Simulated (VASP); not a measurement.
# Be3TeSe2 (P3m1) in VASP: single point with PBE

Aim: the single point of Be3TeSe2 with PBE.

Program: VASP 6.6.1. These are calculated values, not measurements. Logs are shortened: lines on timing, memory, paths and dates and some standing lists are left out, and cuts for length are marked.

## 1. The cell of the first run

Symmetry: P3m1, No. 156, trigonal system. The conventional cell has a = 3.796 Å, b = 3.796 Å, c = 9.237 Å, α = 90.00°, β = 90.00°, γ = 120.00°. Within 3.0 Å of Be (site symmetry 3m) lie 1 Se at 2.23 Å and 3 Te at 2.37 Å. Be (site symmetry 3m) has 3 Se at 2.30 Å and 1 Te at 2.45 Å within 3.0 Å. Within 3.0 Å of Be (site symmetry 3m) lie 4 Se at 2.25 to 2.30 Å. Te (site symmetry 3m) has 4 Be at 2.37 to 2.45 Å within 3.1 Å. Within 3.0 Å of Se (site symmetry 3m) lie 4 Be at 2.23 to 2.30 Å. Within 3.0 Å of Se (site symmetry 3m) lie 4 Be at 2.25 to 2.30 Å.

## 2. Single point, PBE

INCAR

```
ALGO = Normal ; EDIFF = 1E-6
ENCUT = 600 ; GGA = PE
GGA_COMPAT = F ; ISIF = 2
ISMEAR = 0 ; LASPH = T
LCHARG = F ; LREAL = F
LWAVE = F ; NBANDS = 21
NELM = 120 ; PREC = Accurate
SIGMA = 0.1
```

KPOINTS

```
k-points
0
Gamma
  6 6 2
```

POSCAR

```
Be3TeSe2
1.0
    3.7960016856      0.0000000000      0.0000000000
   -1.8980008428      3.2874338926      0.0000000000
    0.0000000000      0.0000000000      9.2368377419
Be Te Se
3 1 2
Direct
    0.6666666667      0.3333333333      0.9013866251
    0.0000000000      0.0000000000      0.2652952699
    0.3333333333      0.6666666667      0.5837008241
    0.0000000000      0.0000000000      0.9997770282
    0.6666666667      0.3333333333      0.6595594342
    0.3333333333      0.6666666667      0.3402808185
```

Potentials or basis: VASP PAW PBE potentials, release 64 (Be, Te, Se).

Run with:

```sh
> cat potpaw_PBE.64/Be/POTCAR potpaw_PBE.64/Te/POTCAR potpaw_PBE.64/Se/POTCAR > POTCAR
> mpirun -np 1 vasp_std > vasp.out
```

OUTCAR:

```text
EDIFF = 1E-6
   ENCUT = 600
   GGA = PE
   ISIF = 2
   ISMEAR = 0
   LASPH = T
   LREAL = F
   NELM = 120
   PREC = Accurate

 ion  position               nearest neighbor table
   1  0.667  0.333  0.901-   5 2.23   4 2.37   4 2.37   4 2.37
   2  0.000  0.000  0.265-   6 2.30   6 2.30   6 2.30   4 2.45
   3  0.333  0.667  0.584-   6 2.25   5 2.30   5 2.30   5 2.30
   4  0.000  0.000  1.000-   1 2.37   1 2.37   1 2.37   2 2.45
   5  0.667  0.333  0.660-   1 2.23   3 2.30   3 2.30   3 2.30
   6  0.333  0.667  0.340-   3 2.25   2 2.30   2 2.30   2 2.30

  LATTYP: Found a hexagonal cell.
 ALAT       =     3.7960016856
 C/A-ratio  =     2.4333070707

  Lattice vectors:

 A1 = (   3.7960016856,   0.0000000000,   0.0000000000)
 A2 = (  -1.8980008428,   3.2874338926,   0.0000000000)
 A3 = (   0.0000000000,   0.0000000000,   9.2368377419)

Analysis of symmetry for initial positions (statically):
=====================================================================
 Subroutine PRICEL returns:
 Original cell was already a primitive cell.

 Routine SETGRP: Setting up the symmetry group for a
 hexagonal supercell.

 Subroutine GETGRP returns: Found  6 space group operations
 (whereof  6 operations were pure point group operations)
 out of a pool of 24 trial point group operations.

The static configuration has the point symmetry C_3v.

Analysis of symmetry for dynamics (positions and initial velocities):
=====================================================================
 Subroutine PRICEL returns:
 Original cell was already a primitive cell.

 Routine SETGRP: Setting up the symmetry group for a
 hexagonal supercell.

 Subroutine GETGRP returns: Found  6 space group operations
 (whereof  6 operations were pure point group operations)
 out of a pool of 24 trial point group operations.

The dynamic configuration has the point symmetry C_3v.

 Subroutine INISYM returns: Found  6 space group operations
 (whereof  6 operations are pure point group operations),
 and found     1 'primitive' translations

----------------------------------------------------------------------------------------

                                     Primitive cell

  volume of cell :     115.2675

  direct lattice vectors                    reciprocal lattice vectors
     3.796001686  0.000000000  0.000000000     0.263435078  0.152094313  0.000000000
    -1.898000843  3.287433893  0.000000000     0.000000000  0.304188626  0.000000000
     0.000000000  0.000000000  9.236837742     0.000000000  0.000000000  0.108262159

  length of vectors
     3.796001686  3.796001686  9.236837742     0.304188626  0.304188626  0.108262159

  position of ions in fractional coordinates (direct lattice)
     0.666666667  0.333333333  0.901386625
     0.000000000  0.000000000  0.265295270
     0.333333333  0.666666667  0.583700824
     0.000000000  0.000000000  0.999777028
     0.666666667  0.333333333  0.659559434
     0.333333333  0.666666667  0.340280818

  ion indices of the primitive-cell ions
   primitive index   ion index
                 1           1
                 2           2
                 3           3
                 4           4
                 5           5
                 6           6

----------------------------------------------------------------------------------------

 KPOINTS: k-points

Automatic generation of k-mesh.
 Grid dimensions read from file:
 generate k-points for:    6    6    2

 Generating k-lattice:

  Cartesian coordinates                     Fractional coordinates (reciprocal lattice)
     0.043905846  0.025349052  0.000000000     0.166666667  0.000000000  0.000000000
     0.000000000  0.050698104  0.000000000     0.000000000  0.166666667  0.000000000
     0.000000000  0.000000000  0.054131080     0.000000000  0.000000000  0.500000000

  Length of vectors
     0.050698104  0.050698104  0.054131080

  Shift w.r.t. Gamma in fractional coordinates (k-lattice)
     0.000000000  0.000000000  0.000000000

 Subroutine IBZKPT returns following result:
 ===========================================

 Found     14 irreducible k-points:

 Following reciprocal coordinates:
            Coordinates               Weight
  0.000000  0.000000  0.000000      1.000000
  0.166667 -0.000000  0.000000      6.000000
  0.333333 -0.000000  0.000000      6.000000
  0.500000 -0.000000  0.000000      3.000000
  0.166667  0.166667  0.000000      6.000000
  0.333333  0.166667  0.000000     12.000000
  0.333333  0.333333  0.000000      2.000000
  0.000000  0.000000  0.500000      1.000000
  0.166667 -0.000000  0.500000      6.000000
  0.333333 -0.000000  0.500000      6.000000
  0.500000 -0.000000  0.500000      3.000000
  0.166667  0.166667  0.500000      6.000000
  0.333333  0.166667  0.500000     12.000000
  0.333333  0.333333  0.500000      2.000000
   k-points           NKPTS =     14   k-points in BZ     NKDIM =     14   number of bands    NBANDS=     21
   number of dos      NEDOS =    301   number of ions     NIONS =      6
   total plane-waves  NPLWV =  72000
   dimension x,y,z NGX =    30 NGY =   30 NGZ =   80
   dimension x,y,z NGXF=    60 NGYF=   60 NGZF=  160
   ions per type =               3   1   2
   NGX,Y,Z   is equivalent  to a cutoff of  13.14, 13.14, 14.40 a.u.
   NGXF,Y,Z  is equivalent  to a cutoff of  26.28, 26.28, 28.80 a.u.
 SYSTEM =  unknown system
   PREC   = accura    normal or accurate (medium, high low for compatibility)
   ISTART =      0    job   : 0-new  1-cont  2-samecut
   ICHARG =      2    charge: 1-file 2-atom 10-const
   ISPIN  =      1    spin polarized calculation?
   LNONCOLLINEAR =      F non collinear calculations
   LSORBIT =      F    spin-orbit coupling
   LASPH  =      T    aspherical Exc in radial PAW
   ENCUT  =  600.0 eV  44.10 Ry    6.64 a.u.   7.58  7.58 18.45*2*pi/ulx,y,z
   NELM   =    120;   NELMIN=  2; NELMDL= -5     # of ELM steps
   EDIFF  = 0.1E-05   stopping-criterion for ELM
   LREAL  =      F    real-space projection
   EDIFFG = 0.1E-04   stopping-criterion for IOM
   NSW    =      0    number of steps for IOM
   IBRION =     -1    ionic relax: 0-MD 1-quasi-New 2-CG
   NFREE  =      0    steps in history (QN), initial steepest desc. (CG)
   ISIF   =      2    stress and relaxation
   ISYM   =      2    0-nonsym 1-usesym 2-fastsym
   POTIM  = 0.5000    time-step for ionic-motion
   TEBEG  =    0.0;   TEEND  =   0.0 temperature during run
   PSTRESS=    0.0 pullay stress
   NELECT =      24.0000    total number of electrons
   NUPDOWN=      -1.0000    fix difference up-down
   EMIN   =  10.00;   EMAX   =-10.00  energy-range for DOS
   EFERMI =   0.00;   METHOD = LEGACY
   ISMEAR =     0;   SIGMA  =   0.10  broadening in eV -4-tet -1-fermi 0-gaus
   EFERMI_NEDOS =   21; number of points for ismear=-14 and -15
   IALGO  =     38    algorithm
   IMIX   =      4    mixing-type and parameters
     AMIX     =   0.40;   BMIX     =  1.00
     AMIX_MAG =   1.60;   BMIX_MAG =  1.00
  volume/ion in A,a.u.               =      19.21       129.64
  Fermi-wavevector in a.u.,A,eV,Ry     =   0.970308  1.833616 12.809856  0.941498
  Thomas-Fermi vector in A             =   2.100432
   LORBIT       =      0    0 simple, 1 ext, 2 COOP (PROOUT), +10 PAW based schemes
   GGA     = PE    functional components
   LHFCALC =     F    Hartree Fock is set to
   AEXX    =    0.0000 exact exchange contribution
   IVDW    =     0    specifies the selected vdW correction
   LEPSILON=     F    determine dielectric tensor
   LRPA    =     F    only Hartree local field effects (RPA)
 non-spin polarized calculation
 Gauss-broadening in eV      SIGMA  =   0.10
  energy-cutoff  :      600.00
  volume of cell :      115.27
 maximum number of plane-waves:      3864
   NGX = 15   NGY = 15   NGZ = 37

 number of electron      24.0000002 magnetization

 Free energy of the ion-electron system (eV)
  ---------------------------------------------------
  ext. energy  EPLUGINS =         0.00000000
  ---------------------------------------------------
  free energy    TOTEN  =       -25.09872314 eV

  energy without entropy =      -25.09872314  energy(sigma->0) =      -25.09872314

 E-fermi :   4.8328     XC(G=0):  -9.1974

 val. band max:        4.4072854039   @ k =   0.0000   0.0000   0.0000
 cond. band min:       6.1956072097   @ k =   0.5000  -0.0000   0.0000
 fundamental gap:      1.7883218059
 Fermi energy:         4.8328044490

 k-point     1 :       0.0000    0.0000    0.0000
  band No.  band energies     occupation
      1      -9.7061      2.00000
      2      -9.0159      2.00000
      3      -7.5532      2.00000
      4      -0.7151      2.00000
      5      -0.5212      2.00000
      6       2.4168      2.00000
[... 13 lines left out ...]
     20       9.1911      0.00000
     21       9.3905      0.00000

 k-point     2 :       0.1667   -0.0000    0.0000
  band No.  band energies     occupation
      1      -9.5144      2.00000
      2      -8.8788      2.00000
      3      -7.3106      2.00000
      4      -0.5833      2.00000
      5      -0.4216      2.00000
      6       1.2679      2.00000
[... 13 lines left out ...]
     20       9.7087      0.00000
     21      10.4830      0.00000

 k-point     3 :       0.3333   -0.0000    0.0000
  band No.  band energies     occupation
      1      -9.0476      2.00000
      2      -8.5984      2.00000
      3      -6.7143      2.00000
      4      -1.0030      2.00000
      5      -0.7226      2.00000
      6      -0.0172      2.00000
[... 13 lines left out ...]
     20      10.5528      0.00000
     21      11.0927      0.00000

 k-point     4 :       0.5000   -0.0000    0.0000
  band No.  band energies     occupation
      1      -8.7192      2.00000
      2      -8.4930      2.00000
      3      -6.3233      2.00000
      4      -1.4171      2.00000
      5      -1.2571      2.00000
      6      -1.0977      2.00000
[... 13 lines left out ...]
     20      10.4982      0.00000
     21      11.9317      0.00000

 k-point     5 :       0.1667    0.1667    0.0000
  band No.  band energies     occupation
      1      -9.1813      2.00000
      2      -8.6663      2.00000
      3      -6.8842      2.00000
      4      -0.6447      2.00000
      5      -0.5165      2.00000
      6       0.5594      2.00000
[... 13 lines left out ...]
     20       9.9526      0.00000
     21      10.1511      0.00000

 k-point     6 :       0.3333    0.1667    0.0000
  band No.  band energies     occupation
      1      -8.7422      2.00000
      2      -8.4775      2.00000
      3      -6.3393      2.00000
      4      -1.1811      2.00000
      5      -0.9585      2.00000
      6      -0.6303      2.00000
[... 13 lines left out ...]
     20      11.4656      0.00000
     21      11.7142      0.00000

 k-point     7 :       0.3333    0.3333    0.0000
  band No.  band energies     occupation
      1      -8.5295      2.00000
      2      -8.4639      2.00000
      3      -6.1310      2.00000
      4      -0.8501      2.00000
      5      -0.8233      2.00000
      6      -0.4997      2.00000
[... 13 lines left out ...]
     20      11.9215      0.00000
     21      11.9409      0.00000
[... 51 lines left out ...]
      1      -9.0258      2.00000
      2      -8.6326      2.00000
      3      -6.6933      2.00000
      4      -0.9057      2.00000
      5      -0.7726      2.00000
      6      -0.0885      2.00000
[... 13 lines left out ...]
     20      11.8548      0.00000
     21      11.9660      0.00000

 k-point    11 :       0.5000   -0.0000    0.5000
  band No.  band energies     occupation
      1      -8.7207      2.00000
      2      -8.4897      2.00000
      3      -6.3309      2.00000
      4      -1.7092      2.00000
      5      -0.9038      2.00000
      6      -0.7460      2.00000
[... 13 lines left out ...]
     20      12.4342      0.00000
     21      12.9029      0.00000

 k-point    12 :       0.1667    0.1667    0.5000
  band No.  band energies     occupation
      1      -9.1527      2.00000
      2      -8.7153      2.00000
      3      -6.8482      2.00000
      4      -0.9354      2.00000
      5      -0.0988      2.00000
      6       0.0574      2.00000
[... 13 lines left out ...]
     20      10.5253      0.00000
     21      10.6634      0.00000

 k-point    13 :       0.3333    0.1667    0.5000
  band No.  band energies     occupation
      1      -8.7348      2.00000
      2      -8.4864      2.00000
      3      -6.3386      2.00000
      4      -1.3097      2.00000
      5      -0.7610      2.00000
      6      -0.5232      2.00000
[... 13 lines left out ...]
     20      10.8528      0.00000
     21      11.1350      0.00000

 k-point    14 :       0.3333    0.3333    0.5000
  band No.  band energies     occupation
      1      -8.5294      2.00000
      2      -8.4637      2.00000
      3      -6.1302      2.00000
      4      -1.0485      2.00000
      5      -0.9746      2.00000
      6      -0.8255      2.00000
[... 13 lines left out ...]
     20      11.3479      0.00000
     21      11.6480      0.00000

------------------------ aborting loop because EDIFF is reached ----------------------------------------

  FORCE on cell =-STRESS in cart. coord.  units (eV):
  Direction    XX          YY          ZZ          XY          YZ          ZX
  --------------------------------------------------------------------------------------
  -------------------------------------------------------------------------------------
  Total       -0.1820397     -0.1820397      0.1206750      0.0000000      0.0000000      0.0000000
  in kB       -2.5302877     -2.5302877      1.6773402      0.0000000      0.0000000      0.0000000
  external PRESSURE =      -1.1277451 kB  Pullay stress =       0.0000000 kB

 VOLUME and BASIS-vectors are now :
 -----------------------------------------------------------------------------
  energy-cutoff  :      600.00
  volume of cell :      115.27
      direct lattice vectors                 reciprocal lattice vectors
     3.796001686  0.000000000  0.000000000     0.263435078  0.152094313  0.000000000
    -1.898000843  3.287433893  0.000000000     0.000000000  0.304188626  0.000000000
     0.000000000  0.000000000  9.236837742     0.000000000  0.000000000  0.108262159

 POSITION                                       TOTAL-FORCE (eV/Angst)
 -----------------------------------------------------------------------------------
      1.89800      1.09581      8.32596        -0.000000      0.000000     -0.043741
      0.00000      0.00000      2.45049        -0.000000     -0.000000     -0.018442
     -0.00000      2.19162      5.39155        -0.000000     -0.000000     -0.020572
      0.00000      0.00000      9.23478        -0.000000      0.000000      0.036358
      1.89800      1.09581      6.09224         0.000000     -0.000000      0.017456
     -0.00000      2.19162      3.14312         0.000000     -0.000000      0.028940
 -----------------------------------------------------------------------------------
    total drift:                                0.000000     -0.000000      0.000290

  FREE ENERGIE OF THE ION-ELECTRON SYSTEM (eV)
  ---------------------------------------------------
  free  energy   TOTEN  =       -25.0987231449 eV

  energy  without entropy=      -25.0987231449  energy(sigma->0) =      -25.09872314
```

It took 33 s on 1 thread of Intel Xeon 8481C, shared host; peak memory 0.27 GiB.

What came out:

```
Free energy            : -25.0987 eV
Pressure               : -0.1 GPa
Largest force          : 0.044 eV/Å
Band gap on the k mesh : 1.79 eV (least direct gap 2.57 eV)
```

Forces in eV/Å, atoms in the order of the input:
```
Be   0.000  0.000 -0.044
Be   0.000  0.000 -0.018
Be   0.000  0.000 -0.021
Te   0.000  0.000  0.036
Se   0.000  0.000  0.017
Se   0.000  0.000  0.029
```

Caveat: spin-orbit coupling is left out, which moves the levels of the heavy elements. A k mesh can miss the band edges.
